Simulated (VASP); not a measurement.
Wanted: the native input for a VASP 6.6.1 run.

```yaml
Task: single point
Functional: PBE
Potentials_or_basis: VASP PAW PBE potentials, release 64 (Be, Te)
Cutoff: 600 eV
k_mesh: 4 × 4 × 2
Occupations: gaussian, width 0.2 eV
Spin: no spin polarisation
Dipole_correction: no
Further_INCAR_settings: ALGO = Normal; EDIFF = 1e-06; NBANDS = 28
```

The structure of BeTe6 lies in POSCAR:

```
BeTe6
1.0
    5.8241946968      0.0000000000      0.0000000000
   -2.9120973484      5.0439005640      0.0000000000
    0.0000000000      0.0000000000      7.1553555948
Be Te
1 6
Direct
    0.0000000000      0.0000000000      0.0000000000
    0.6954392844      0.0000000000      0.7418034638
    0.0000000000      0.6954392844      0.7418034638
    0.3045607156      0.3045607156      0.7418034638
    0.6954392844      0.0000000000      0.2581965362
    0.0000000000      0.6954392844      0.2581965362
    0.3045607156      0.3045607156      0.2581965362
```

The cell was generated, and may not be a known phase.

These files were run (other wordings do the same):

INCAR

```
SYSTEM = BeTe6
ALGO     = Normal         ! electronic algorithm
EDIFF    = 1E-6           ! SCF threshold, eV
ENCUT    = 600            ! plane-wave cutoff, eV
GGA      = PE             ! functional
GGA_COMPAT= .FALSE.      
ISIF     = 2              ! what is computed and relaxed
ISMEAR   = 0              ! smearing method
LASPH    = .TRUE.         ! aspherical terms in the spheres
LCHARG   = .FALSE.        ! write CHGCAR
LREAL    = .FALSE.        ! projectors in reciprocal space
LWAVE    = .FALSE.        ! write WAVECAR
NBANDS   = 28             ! bands
NELM     = 120            ! most SCF steps
PREC     = Accurate       ! precision mode
SIGMA    = 0.2            ! smearing width, eV
```

KPOINTS

```
k-points
0
G
  4 4 2
  0 0 0
```

Potentials or basis: VASP PAW PBE potentials, release 64 (Be, Te).

Launch:

```console
$ cat potpaw_PBE.64/Be/POTCAR potpaw_PBE.64/Te/POTCAR > POTCAR
$ mpirun -np 1 vasp_std > vasp.out
```

Results of the run:

* Pressure: 0.1 GPa
* Largest force: 0.008 eV/Å
* Band gap on the k mesh: zero (bands 19 and 20 overlap by 2.61 eV)

Caveat: the k points lie up to 0.44 Å⁻¹ apart, too coarse for converged energies and pressures of a metal; spin-orbit coupling is left out, which moves the levels of the heavy elements.

Wall time 74 s on 1 thread of Intel Xeon 8481C, with other jobs on the host, peak memory 0.36 GiB.
